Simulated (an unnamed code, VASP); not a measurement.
# KNa: VASP beside the unnamed code

INCAR

```
ALGO = Normal
EDIFF = 1E-7
EDIFFG = -0.04
ENCUT = 1130
GGA = PE
GGA_COMPAT = False
IBRION = 2
ISIF = 3
ISMEAR = 0
LASPH = True
LCHARG = False
LREAL = False
LWAVE = False
NELM = 120
NELMIN = 4
NSW = 90
PREC = Accurate
SIGMA = 0.1
```

KPOINTS

```
k-points
0
Gamma
  4 6 4
```

POSCAR

```
KNa
1.0
    5.5436300478      0.0000000000      0.0000000000
    0.0000000000      3.6685787081      0.0000000000
    0.0000000000      0.0000000000      5.6600928640
K Na
2 2
Direct
    0.7500000000      0.0000000000      0.6870000000
    0.2500000000      0.0000000000      0.3130000000
    0.7500000000      0.5000000000      0.1880000000
    0.2500000000      0.5000000000      0.8120000000
```

Input for the unnamed code:

```yaml
crystal:
  lattice:
    - [5.5436300478, 0.0, 0.0]
    - [0.0, 3.6685787081, 0.0]
    - [0.0, 0.0, 5.660092864]
  atoms:
    - { symbol: K, position: [0.75, 0.0, 0.687] }
    - { symbol: K, position: [0.25, 0.0, 0.313] }
    - { symbol: Na, position: [0.75, 0.5, 0.188] }
    - { symbol: Na, position: [0.25, 0.5, 0.812] }
basis:
  ecutwfc: 420
kpoints:
  mp_grid: { grid: [4, 6, 4] }
hamiltonian:
  xc: pbe
scf:
  occupations: { method: gaussian, width: 0.1 }
  lower_state_search: "off"
output:
  forces: true
  stress: true
  eigenvalues: true
relax:
  adjacent_minimum: "off"
  f_tol: 0.04
  max_steps: 70
  cell: { stress_tol: 0.4 }
```

Alike in both runs: task relaxation of cell and atoms; functional PBE; k mesh 4 × 6 × 4; occupations gaussian, width 0.1 eV; no spin polarisation.

|  | VASP | unnamed code |
| --- | --- | --- |
| version | VASP 6.6.1 | unnamed code |
| potentials or method | VASP PAW PBE potentials, release 64 (K_sv, Na_sv) | scalar-relativistic, plane waves, PAW |
| plane-wave cutoff (eV) | 1130 | 420 |
| valence electrons in the cell | 36 | 36 |

The unnamed code gave:

```
gap on the k mesh at the Fermi level, each at its own relaxed structure (eV)  : none
relaxed volume (Å³/atom)                                                      : 54.56
relaxed length of the cell vector where the two differ most in proportion (Å) : 4.625
```

**Question.** Which values does VASP return?

**Answer.** gap on the k mesh at the Fermi level, each at its own relaxed structure (eV): none; relaxed volume (Å³/atom): 53.80; relaxed length of the cell vector where the two differ most in proportion (Å): 4.582.

A gap of «none» marks a metal or a gap that the smearing closes.

Noted on VASP's run: the volume moved by over 15 %.

How long it took:

- unnamed code: 66 s of wall time on 1 thread of an Arm Neoverse V1, started by `dft run input.yaml --threads 1 --pin off --max-ram 2560MiB --backend cpu --events-out ev --progress --plain --runs-dir out`.

Each time is that of a single run on a shared host, so it is rough. The unnamed code's time covers its whole relaxation, of 9 steps. The unnamed code was a development build. These times show the scale of the cost.
